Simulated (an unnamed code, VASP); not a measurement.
# TiN in VASP and in the unnamed code

```
CELL_PARAMETERS angstrom
0.00000 2.08664 2.08664
2.08664 0.00000 2.08664
2.08664 2.08664 0.00000
ATOMIC_POSITIONS crystal
Ti 0.00000 0.00000 0.00000
N 0.50000 0.50000 0.50000
```

Alike in both runs: functional LDA; k mesh 16 × 16 × 16; occupations fermi-dirac, width 0.15 eV; no spin polarisation.

The unnamed code relaxed the structure, and its values are those at the end. VASP's run is a single point on that final structure, the one shown.

```csv
,VASP,unnamed code
version,VASP 6.6.1,unnamed code
potentials or method,"VASP PAW LDA potentials, release 64 (Ti_sv, N), cutoff 520 eV","scalar-relativistic, plane waves, PAW"
valence electrons in the cell,17,17
```

|  | VASP | unnamed code | unnamed code less VASP |
| --- | --- | --- | --- |
| gap on the k mesh at the Fermi level (eV) | none | none | - |
| pressure (GPa) | 1.0 | 0.0 | -1.01 |

LDA's correlation is that of Perdew and Zunger in VASP and of Perdew and Wang (1992) in the unnamed code. A gap of «none» marks a metal or a gap that the smearing closes.

How long it took:

- unnamed code: 4.8 s of wall time on 4 threads of an Arm Neoverse V1, started by `dft run input.yaml --threads 4 --pin off --max-ram 10240MiB --backend cpu --events-out ev --progress --plain --runs-dir out`.

Each time is that of a single run on a host shared with other jobs, which can slow it. The unnamed code's time covers its whole relaxation, of 4 steps. The unnamed code was a development build. These times show the scale of the cost.
